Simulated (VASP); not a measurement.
Runs of VASP 6.6.1 on Na. The structure is that of space group Im-3m (No. 229), or close to it. The cells are those of the table. 

```csv
cell,gap on the mesh (eV),pressure (GPa)
"a = 3.686 Å, angles 108.7, 108.7, 111.1°, 1 atom",none,-0.3
"a = 3.594 Å, angles 109.1, 109.1, 110.3°, 1 atom",none,0.2
"a = 3.668 Å, angles 110.7, 110.7, 107.0°, 1 atom",none,-0.2
"a = 3.704 Å, angles 109.1, 109.1, 110.3°, 1 atom",none,-0.4
"a = 3.613 Å, angles 110.7, 110.7, 107.0°, 1 atom",none,0.1
"a = 3.778 Å, angles 109.5°, 1 atom",none,(b)
"a = 3.558 Å, angles 109.5°, 1 atom",none,(a)
"a = 3.723 Å, angles 109.5°, 1 atom",none,-0.5
"a = 3.723 Å, angles 108.3, 108.3, 111.9°, 1 atom",none,-0.5
```

Alike in all rows: task single point; level PBE; potentials or basis VASP PAW PBE potentials, release 64 (Na_pv); no spin polarisation; k mesh 16 × 16 × 16; cutoff (eV) 520; smearing gaussian 0.15 eV.

Task: Estimate the missing entries.

Result: (a) 0.5; (b) -0.8.

A gap of «none» marks levels without a gap at the run's occupations.

Cost: 9 timed runs behind this (PBE single point) needed 11 to 44 s of wall time each (median 33 s), on one MPI rank of Intel Xeon 6975P-C (Granite Rapids). Launch command: `mpirun -np 1 vasp_std > vasp.out`. The hosts were shared with other jobs, which can slow a run.
